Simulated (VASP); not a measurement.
# BeB15N15 (a cell with a defect) in VASP: notebook, part 2 of 2

VASP 6.6.1.

### Step 3. Single point, r2SCAN

Contents of POSCAR:

```
BeB15N15
1.0
   -3.6241103844      3.6241103844     -3.6241103844
    3.6241103844      3.6241103844      3.6241103844
    3.6241103844     -3.6241103844     -3.6241103844
B Be N
15 1 15
Direct
   -0.0019083987     -0.0030621174     -0.0124004695
    0.0032538634      0.2486770424      0.7498202438
    0.0032475835      0.4996852143      0.4988008685
   -0.0018947747      0.7374158856      0.2470735525
    0.2498451508      0.0020942500      0.7498345882
    0.2498368072      0.4996837681      0.2522153472
    0.2485060714      0.7489845438     -0.0008922010
    0.5008681592      0.0020907627      0.4988081226
    0.5008564627      0.2486742440      0.2522163318
    0.4975378127      0.4963822092     -0.0015062124
    0.4975378334      0.7483527213      0.7465028832
    0.7386387501     -0.0030547748      0.2470578619
    0.7501461228      0.2473358422     -0.0008880837
    0.7495224927      0.4963761236      0.7465009450
    0.7501437877      0.7489831752      0.4974714554
    0.2465866384      0.2454253916      0.4955515040
   -0.0012326158      0.2472867307      0.0020341022
    0.0026608619      0.5000828201      0.7502063908
   -0.0012267651      0.7519152928      0.4974189768
    0.2484473608     -0.0023928416      0.0020466607
    0.2482775362      0.2471113044      0.7593370728
    0.2482731948      0.5091987541      0.4972393777
    0.2484518788      0.7519136201      0.2477349224
    0.5012433779      0.0014972025      0.7502083756
    0.5103667530      0.2471059843      0.4972378646
    0.5012423787      0.5000825676      0.2516289654
    0.5020293532      0.7495756287     -0.0002993429
    0.7530822832     -0.0023916728      0.4974144111
    0.7530665066      0.2472907963      0.2477325697
    0.7507382618      0.5008684911     -0.0002955903
    0.7507325222      0.7495690765      0.7509922004
```

Contents of INCAR.step1:

```
PREC = Accurate
ENCUT = 580
ISMEAR = -1
SIGMA = 0.01
LREAL = Auto
LASPH = True
NELM = 120
NBANDS = 82
GGA = PE
ALGO = Normal
EDIFF = 1E-5
LWAVE = True
LCHARG = False
GGA_COMPAT = False
```

Contents of INCAR.step2:

```
PREC = Accurate
ENCUT = 580
EDIFF = 1E-6
ISMEAR = -1
SIGMA = 0.01
LREAL = Auto
LASPH = True
NELM = 120
ALGO = Normal
ISIF = 2
LWAVE = False
LCHARG = True
METAGGA = R2SCAN
LMIXTAU = True
LELF = True
LVHAR = True
NBANDS = 82
ISTART = 1
GGA_COMPAT = False
```

Contents of KPOINTS:

```
Automatic mesh
0
Gamma
  1 1 1
  0.25 0.25 0.25
```

Potentials or basis: VASP PAW PBE potentials, release 64 (B, Be, N).

Run with:

```
$ cat potpaw_PBE.64/B/POTCAR potpaw_PBE.64/Be/POTCAR potpaw_PBE.64/N/POTCAR > POTCAR
$ cp INCAR.step1 INCAR
$ mpirun -np 1 vasp_std > vasp.out
$ cp INCAR.step2 INCAR
$ mpirun -np 1 vasp_std > vasp.out
```

OUTCAR:

```text
PREC = Accurate
   ENCUT = 580
   EDIFF = 1E-6
   ISMEAR = -1
   LREAL = Auto
   LASPH = True
   NELM = 120
   ISIF = 2
   METAGGA = R2SCAN
   ISTART = 1

 ion  position               nearest neighbor table
   1  0.998  0.997  0.988-  31 1.53  17 1.54  20 1.54
   2  0.003  0.249  0.750-  21 1.52  28 1.58  18 1.58  17 1.60
   3  0.003  0.500  0.499-  22 1.52  29 1.58  18 1.58  19 1.60
   4  0.998  0.737  0.247-  30 1.53  19 1.54  23 1.54
   5  0.250  0.002  0.750-  21 1.52  19 1.58  24 1.58  20 1.60
   6  0.250  0.500  0.252-  22 1.52  17 1.58  26 1.58  23 1.60
   7  0.249  0.749  0.999-  20 1.55  23 1.55  18 1.56  27 1.59
   8  0.501  0.002  0.499-  25 1.52  23 1.58  24 1.58  28 1.60
   9  0.501  0.249  0.252-  25 1.52  20 1.58  26 1.58  29 1.60
  10  0.498  0.496  0.998-  21 1.54  26 1.57  27 1.58  30 1.58
  11  0.498  0.748  0.747-  22 1.54  24 1.57  31 1.58  27 1.58
  12  0.739  0.997  0.247-  27 1.53  29 1.54  28 1.54
  13  0.750  0.247  0.999-  29 1.55  17 1.55  24 1.56  30 1.59
  14  0.750  0.496  0.747-  25 1.54  18 1.57  31 1.58  30 1.58
  15  0.750  0.749  0.497-  28 1.55  19 1.55  26 1.56  31 1.59
  16  0.247  0.245  0.496-  22 1.65  25 1.65  21 1.65
  17  0.999  0.247  0.002-   1 1.54  13 1.55   6 1.58   2 1.60
  18  0.003  0.500  0.750-   7 1.56  14 1.57   3 1.58   2 1.58
  19  0.999  0.752  0.497-   4 1.54  15 1.55   5 1.58   3 1.60
  20  0.248  0.998  0.002-   1 1.54   7 1.55   9 1.58   5 1.60
  21  0.248  0.247  0.759-   5 1.52   2 1.52  10 1.54  16 1.65
  22  0.248  0.509  0.497-   6 1.52   3 1.52  11 1.54  16 1.65
  23  0.248  0.752  0.248-   4 1.54   7 1.55   8 1.58   6 1.60
  24  0.501  0.001  0.750-  13 1.56  11 1.57   5 1.58   8 1.58
  25  0.510  0.247  0.497-   8 1.52   9 1.52  14 1.54  16 1.65
  26  0.501  0.500  0.252-  15 1.56  10 1.57   6 1.58   9 1.58
  27  0.502  0.750  1.000-  12 1.53  11 1.58  10 1.58   7 1.59
  28  0.753  0.998  0.497-  12 1.54  15 1.55   2 1.58   8 1.60
  29  0.753  0.247  0.248-  12 1.54  13 1.55   3 1.58   9 1.60
  30  0.751  0.501  1.000-   4 1.53  14 1.58  10 1.58  13 1.59
  31  0.751  0.750  0.751-   1 1.53  14 1.58  11 1.58  15 1.59

  LATTYP: Found a body centered cubic cell.
 ALAT       =     7.2482207688

  Lattice vectors:

 A1 = (  -3.6241103844,   3.6241103844,  -3.6241103844)
 A2 = (   3.6241103844,   3.6241103844,   3.6241103844)
 A3 = (   3.6241103844,  -3.6241103844,  -3.6241103844)

Analysis of symmetry for initial positions (statically):
=====================================================================
 Subroutine PRICEL returns:
 Original cell was already a primitive cell.

 Routine SETGRP: Setting up the symmetry group for a
 body centered cubic supercell.

 Subroutine GETGRP returns: Found  2 space group operations
 (whereof  1 operations were pure point group operations)
 out of a pool of 48 trial point group operations.

The static configuration has the point symmetry C_1 .
 The point group associated with its full space group is C_1h.

Analysis of symmetry for dynamics (positions and initial velocities):
=====================================================================
 Subroutine PRICEL returns:
 Original cell was already a primitive cell.

 Routine SETGRP: Setting up the symmetry group for a
 body centered cubic supercell.

 Subroutine GETGRP returns: Found  2 space group operations
 (whereof  1 operations were pure point group operations)
 out of a pool of 48 trial point group operations.

The dynamic configuration has the point symmetry C_1 .
[... 115 lines left out ...]
  0.250000  0.250000  0.250000      2.000000
   k-points           NKPTS =      1   k-points in BZ     NKDIM =      1   number of bands    NBANDS=     82
   number of dos      NEDOS =    301   number of ions     NIONS =     31
   total plane-waves  NPLWV = 125000
   dimension x,y,z NGX =    50 NGY =   50 NGZ =   50
   dimension x,y,z NGXF=   100 NGYF=  100 NGZF=  100
   ions per type =              15   1  15
   NGX,Y,Z   is equivalent  to a cutoff of  13.24, 13.24, 13.24 a.u.
   NGXF,Y,Z  is equivalent  to a cutoff of  26.48, 26.48, 26.48 a.u.
 SYSTEM =  unknown system
   PREC   = accura    normal or accurate (medium, high low for compatibility)
   ISTART =      1    job   : 0-new  1-cont  2-samecut
   ICHARG =      0    charge: 1-file 2-atom 10-const
   ISPIN  =      1    spin polarized calculation?
   LNONCOLLINEAR =      F non collinear calculations
   LSORBIT =      F    spin-orbit coupling
   LASPH  =      T    aspherical Exc in radial PAW
   ENCUT  =  580.0 eV  42.63 Ry    6.53 a.u.  12.33 12.33 12.33*2*pi/ulx,y,z
   NELM   =    120;   NELMIN=  2; NELMDL=  0     # of ELM steps
   EDIFF  = 0.1E-05   stopping-criterion for ELM
   LREAL  =      T    real-space projection
   EDIFFG = 0.1E-04   stopping-criterion for IOM
   NSW    =      0    number of steps for IOM
   IBRION =     -1    ionic relax: 0-MD 1-quasi-New 2-CG
   NFREE  =      0    steps in history (QN), initial steepest desc. (CG)
   ISIF   =      2    stress and relaxation
   ISYM   =      2    0-nonsym 1-usesym 2-fastsym
   POTIM  = 0.5000    time-step for ionic-motion
   TEBEG  =    0.0;   TEEND  =   0.0 temperature during run
   PSTRESS=    0.0 pullay stress
   NELECT =     122.0000    total number of electrons
   NUPDOWN=      -1.0000    fix difference up-down
   EMIN   =  10.00;   EMAX   =-10.00  energy-range for DOS
   EFERMI =   0.00;   METHOD = LEGACY
   ISMEAR =    -1;   SIGMA  =   0.01  broadening in eV -4-tet -1-fermi 0-gaus
   EFERMI_NEDOS =   21; number of points for ismear=-14 and -15
   IALGO  =     38    algorithm
   IMIX   =      4    mixing-type and parameters
     AMIX     =   0.40;   BMIX     =  1.00
     AMIX_MAG =   1.60;   BMIX_MAG =  1.00
  volume/ion in A,a.u.               =       6.14        41.45
  Fermi-wavevector in a.u.,A,eV,Ry     =   1.411367  2.667097 27.102226  1.991957
  Thomas-Fermi vector in A             =   2.533226
   LORBIT       =      0    0 simple, 1 ext, 2 COOP (PROOUT), +10 PAW based schemes
   METAGGA = R2SCAN    functional components
   LHFCALC =     F    Hartree Fock is set to
   AEXX    =    0.0000 exact exchange contribution
   IVDW    =     0    specifies the selected vdW correction
   LEPSILON=     F    determine dielectric tensor
   LRPA    =     F    only Hartree local field effects (RPA)
 non-spin polarized calculation
  energy-cutoff  :      580.00
  volume of cell :      190.40
 maximum number of plane-waves:      5996
 NGX is ok and might be reduce to    50

 number of electron     121.9999989 magnetization

 Free energy of the ion-electron system (eV)
  ---------------------------------------------------
  ext. energy  EPLUGINS =         0.00000000
  ---------------------------------------------------
  free energy    TOTEN  =      -288.75443284 eV

  energy without entropy =     -288.75443284  energy(sigma->0) =     -288.75443284

 E-fermi :   6.8032     XC(G=0): -13.3520

 val. band max:        6.5265011473   @ k =   0.2500   0.2500   0.2500
 cond. band min:      11.7815407217   @ k =   0.2500   0.2500   0.2500
 fundamental gap:      5.2550395744
 Fermi energy:         6.8032179712

 k-point     1 :       0.2500    0.2500    0.2500
  band No.  band energies     occupation
      1     -12.9390      2.00000
      2     -12.9384      2.00000
      3     -12.8043      2.00000
      4     -12.1625      2.00000
      5      -9.8452      2.00000
      6      -9.8446      2.00000
[... 65 lines left out ...]
     72      15.4979      0.00000
     73      15.7370      0.00000
 [bands above 73 left out]

------------------------ aborting loop because EDIFF is reached ----------------------------------------

  FORCE on cell =-STRESS in cart. coord.  units (eV):
  Direction    XX          YY          ZZ          XY          YZ          ZX
  --------------------------------------------------------------------------------------
  -------------------------------------------------------------------------------------
  Total       -2.5613490     -2.5613490     -2.5598293     -1.4592690      1.4676374      1.4676389
  in kB      -21.5533658    -21.5533658    -21.5405773    -12.2795288     12.3499478     12.3499604
  external PRESSURE =     -21.5491029 kB  Pullay stress =       0.0000000 kB

 VOLUME and BASIS-vectors are now :
 -----------------------------------------------------------------------------
  energy-cutoff  :      580.00
  volume of cell :      190.40
      direct lattice vectors                 reciprocal lattice vectors
    -3.624110384  3.624110384 -3.624110384     0.000000000  0.137964893 -0.137964893
     3.624110384  3.624110384  3.624110384     0.137964893  0.137964893  0.000000000
     3.624110384 -3.624110384 -3.624110384     0.137964893  0.000000000 -0.137964893

 POSITION                                       TOTAL-FORCE (eV/Angst)
 -----------------------------------------------------------------------------------
      3.57499      3.65104     -3.58335        -0.047901      0.005734      0.046715
      3.60687     -1.80441     -1.82799        -0.013376      0.026770     -0.025303
      3.60685      0.01497     -0.00856        -0.014821      0.026917     -0.027524
     -0.04935      5.39430     -1.84019        -0.045640     -0.045640     -0.002777
      1.81961     -1.80443     -3.61536         0.026026      0.027457      0.014426
      1.81953      1.80229     -0.00858         0.026917     -0.014821     -0.027524
[... 23 lines left out ...]
      2.71748      0.91292     -4.52859        -0.007179     -0.007179     -0.032903
      2.71746      2.71558     -2.72590        -0.006660      0.032473      0.006401
 -----------------------------------------------------------------------------------
    total drift:                               -0.024269      0.030942      0.000799

  FREE ENERGIE OF THE ION-ELECTRON SYSTEM (eV)
  ---------------------------------------------------
  free  energy   TOTEN  =      -288.7544328414 eV

  energy  without entropy=     -288.7544328414  energy(sigma->0) =     -288.75443284
```

Wall time 5.3 min (1 thread of Intel Xeon (Emerald Rapids), shared host); peak memory 0.4 GiB.

Results:

```
Free energy            : -288.7544 eV
Pressure               : -2.2 GPa
Largest force          : 0.173 eV/Å
Band gap on the k mesh : 5.25 eV
```

Forces in eV/Å, atoms in the order of the input:
```
B   -0.048  0.006  0.047
B   -0.013  0.027 -0.025
B   -0.015  0.027 -0.028
B   -0.046 -0.046 -0.003
B    0.026  0.027  0.014
B    0.027 -0.015 -0.028
B    0.003 -0.010  0.010
B    0.027  0.026  0.014
B    0.027 -0.013 -0.025
B   -0.008 -0.025  0.008
B   -0.006 -0.006  0.023
B    0.006 -0.048  0.047
B   -0.010 -0.010  0.000
B   -0.025 -0.008  0.008
B   -0.010  0.003  0.010
Be   0.099  0.099 -0.101
N   -0.007  0.000  0.010
N    0.009  0.003 -0.004
N   -0.009 -0.012 -0.001
N   -0.012  0.000  0.008
N   -0.017  0.006  0.018
N   -0.017 -0.017 -0.005
N   -0.012 -0.009 -0.001
N    0.003  0.003 -0.010
N    0.006 -0.017  0.018
N    0.003  0.009 -0.004
N    0.032 -0.007  0.006
N    0.000 -0.012  0.008
N    0.000 -0.007  0.010
N   -0.007 -0.007 -0.033
N   -0.007  0.032  0.006
```

Stress tensor (GPa, compression positive):
```
-2.16 -1.23  1.23
-1.23 -2.16  1.23
 1.23  1.23 -2.15
```

Caveat: the k points lie up to 1.23 Å⁻¹ apart; the PAW data sets were made with another functional, which shifts forces and pressure a little.
